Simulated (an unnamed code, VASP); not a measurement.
**Two plane-wave programs on SrRuO4**

The input INCAR:

```
PREC = Accurate
ENCUT = 520
EDIFF = 1E-6
ISMEAR = 1
SIGMA = 0.0421
LREAL = False
LASPH = True
NELM = 120
ALGO = Normal
ISIF = 2
LWAVE = False
LCHARG = False
GGA = PE
NBANDS = 33
GGA_COMPAT = False
```

The input KPOINTS:

```
regular mesh
0
Gamma
  5 5 3
```

The input POSCAR:

```
SrRuO4
1.0
    0.0563260000      3.8036910000     -0.0890040000
    3.8532130000      0.0563260000     -0.0138120000
    1.9774720000      2.0763070000     -6.0477430000
Sr Ru O
1 1 4
Direct
    0.6338800000      0.6389900000      0.7194230000
    0.9921490000      0.0113750000      0.0037030000
    0.4881160000      0.0032500000      0.9891940000
    0.9832550000      0.5049270000      0.0070570000
    0.1613460000      0.1704560000      0.6696150000
    0.8234960000      0.8605650000      0.3330160000
```

Input for the unnamed code:

```yaml
crystal:
  lattice:
    - [0.056326, 3.803691, -0.089004]
    - [3.853213, 0.056326, -0.013812]
    - [1.977472, 2.076307, -6.047743]
  atoms:
    - { symbol: Sr, position: [0.63388, 0.63899, 0.719423] }
    - { symbol: Ru, position: [0.992149, 0.011375, 0.003703] }
    - { symbol: O, position: [0.488116, 0.00325, 0.989194] }
    - { symbol: O, position: [0.983255, 0.504927, 0.007057] }
    - { symbol: O, position: [0.161346, 0.170456, 0.669615] }
    - { symbol: O, position: [0.823496, 0.860565, 0.333016] }
kpoints:
  mp_grid: { grid: [5, 5, 3], shift: [0.0, 0.0, 0.0] }
magnetization:
  spin_polarized: false
scf:
  occupations: { method: methfessel_paxton, width: 0.0421 }
  lower_state_search: "off"
  max_iter: 200
hamiltonian:
  pseudopotentials: { kind: paw }
  xc: pbe
basis:
  ecutwfc: 420
  fft_grid_basis: typed
output:
  forces: true
  stress: true
  eigenvalues: true
  bader: true
  populations: true
  elf: true
  write_potential: true
  volumetric_format: npy
  dos:
    e_range: [-12, 8]
    de: 0.05
    projected: { site_lists: { O: [O], Ru: [Ru], Sr: [Sr] } }
checkpoint:
  read: saved_state
```

Alike in both runs: task single point; functional PBE; k mesh 5 × 5 × 3; occupations methfessel-paxton of order 1, width 0.0421 eV; no spin polarisation.

|  | VASP | unnamed code |
| --- | --- | --- |
| version | VASP 6.6.1 | unnamed code |
| potentials or method | VASP PAW PBE potentials, release 64 (Sr_sv, Ru_pv, O), cutoff 520 eV | PAW plane waves |
| valence electrons in the cell | 48 | 50 |

```csv
,VASP,unnamed code,unnamed code less VASP
pressure (GPa),0.2,-0.3,-0.49
"traceless stress, the component that is largest in VASP (GPa)",-7.78,-8.07,-0.290
rms of the force components (eV/Å),1.309,1.303,-0.0057
```

Atom by atom the forces differ by 0.023 eV/Å (rms over components). VASP's potentials hold 48 valence electrons a cell and the unnamed code's 50, so a difference there can come from the potentials and not from the codes.
